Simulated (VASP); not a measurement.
The system is O2CH2, in a box.

```xyz
5
Lattice="12.6897 0.0000 0.0000 0.0000 13.1897 0.0000 0.0000 0.0000 13.6897" Properties=species:S:1:pos:R:3 pbc="T T T"
O     6.7958    6.5802    5.9637
O     6.3282    5.4001    7.8129
C     6.2867    6.4408    7.2169
H     6.6593    7.4981    5.6657
H     5.8381    7.3767    7.6191
```

Base run:

- Program: VASP 6.6.1
- Functional: revPBE
- Dispersion: D3(BJ)
- Potentials or basis: VASP PAW PBE potentials, release 64 (O, C, H)
- Cutoff: 520 eV
- k mesh: 1 × 1 × 1
- Occupations: gaussian, width 0.005 eV
- Spin: no spin polarisation

Its results: gap between the frontier levels 5.31 eV; largest force 0.855 eV/Å.

Q: The run is repeated on the same cell with these changes: functional from revPBE to HSE06; further incar settings from ALGO = Normal; EDIFF = 1e-06; NBANDS = 17; NELMDL = -8 to ALGO = Normal; EDIFF = 1e-06; NBANDS = 17. What comes out?

A: Gap between the frontier levels 7.27 eV; largest force 0.693 eV/Å.

Caveats: the PAW data sets were made with another functional, which shifts forces and pressure a little.

Wall times with 5 atoms in the input: revPBE+D3(BJ) single point, 3.8 min; HSE06+D3(BJ) single point, 15 min. They ran on one MPI rank of Intel Xeon Platinum 8375C (Ice Lake). Launch command: `mpirun -np 1 vasp_gam > vasp.out`. This isn't a like-for-like benchmark. The hosts were shared, so the times are rough.
